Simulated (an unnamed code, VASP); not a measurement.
## Ge: VASP beside the unnamed code

File INCAR:

```
PREC = Accurate
ENCUT = 600
EDIFF = 1E-7
ISMEAR = 0
SIGMA = 0.05
LREAL = False
LASPH = True
NELM = 100
ALGO = Normal
ISIF = 3
LWAVE = False
LCHARG = False
IBRION = 2
NSW = 80
EDIFFG = -0.001
```

File KPOINTS:

```
regular mesh
0
Gamma
  12 12 12
```

The input POSCAR:

```
Ge
1.0
    0.0000000000      2.8289100000      2.8289100000
    2.8289100000      0.0000000000      2.8289100000
    2.8289100000      2.8289100000      0.0000000000
Ge
2
Direct
    0.0000000000      0.0000000000      0.0000000000
    0.2500000000      0.2500000000      0.2500000000
```

Input for the unnamed code:

```yaml
crystal:
  lattice:
    - [0.0, 2.82891, 2.82891]
    - [2.82891, 0.0, 2.82891]
    - [2.82891, 2.82891, 0.0]
  atoms:
    - { symbol: Ge, position: [0.0, 0.0, 0.0] }
    - { symbol: Ge, position: [0.25, 0.25, 0.25] }
scf:
  occupations: { method: gaussian, width: 0.05 }
output:
  forces: true
  stress: true
  eigenvalues: true
  write_density: true
  write_potential: true
  elf: true
  volumetric_format: npy
hamiltonian:
  xc: lda
relax:
  f_tol: 0.001
  max_steps: 60
  cell: { stress_tol: 0.03 }
kpoints:
  mp_grid: { grid: [12, 12, 12] }
```

Alike in both runs: task relaxation of cell and atoms; functional LDA; k mesh 12 × 12 × 12; occupations gaussian, width 0.05 eV; no spin polarisation.

|  | VASP | unnamed code |
| --- | --- | --- |
| version | VASP 6.6.1 | unnamed code |
| potentials or method | VASP PAW LDA potentials, release 64 (Ge_d) | scalar-relativistic, plane waves, PAW |
| plane-wave cutoff (eV) | 600 | 420 |
| valence electrons in the cell | 28 | 28 |

The unnamed code gave:

- relaxed volume (Å³/atom): 22.21
- relaxed length of the cell vector where the two differ most in proportion (Å): 3.975

Q: Estimate VASP's values.

A: Relaxed volume (Å³/atom): 22.26; relaxed length of the cell vector where the two differ most in proportion (Å): 3.978.

LDA's correlation is that of Perdew and Zunger in VASP and of Perdew and Wang (1992) in the unnamed code.

Wall times: LDA cell relaxation in the unnamed code, 3.6 s on 8 threads of Arm Neoverse N1. Each time covers all that its run computed. The hosts were shared with other jobs. The unnamed code was a development build.
